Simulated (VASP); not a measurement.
Here is a VASP 6.6.1 calculation.

The input INCAR:

```
SYSTEM = Y
PREC = Accurate
ENCUT = 520
EDIFF = 1E-7
ISMEAR = -1
SIGMA = 0.1
LREAL = .False.
LASPH = .True.
NELM = 60
ALGO = Normal
ISIF = 2
LWAVE = .False.
LCHARG = .False.
GGA = CA
NBANDS = 18
```

Contents of KPOINTS:

```
regular mesh
0
Gamma
  11 11 6
  0 0 0
```

POSCAR

```
Y
1.0
    3.5392700426      0.0000000000      0.0000000000
   -1.7696350213      3.0650977678      0.0000000000
    0.0000000000      0.0000000000      5.5248319794
Y
2
Direct
    0.3333333333      0.6666666667      0.2500000000
    0.6666666667      0.3333333333      0.7500000000
```

Potentials or basis: VASP PAW LDA potentials, release 64 (Y_sv).

The run is started by

```sh
$ cat potpaw_LDA.64/Y_sv/POTCAR > POTCAR
$ mpirun -np 1 vasp_std > vasp.out
```

(1) Predict the pressure.

(2) Predict the band gap on the k mesh.

## Answers

(1) -0.1 GPa.

(2) zero (bands 11 and 12 overlap by 1.75 eV).

A run of the LDA single point behind this (2 atoms in its input) took 38 s on one MPI rank of Intel Xeon 8481C. The host was shared with other jobs.
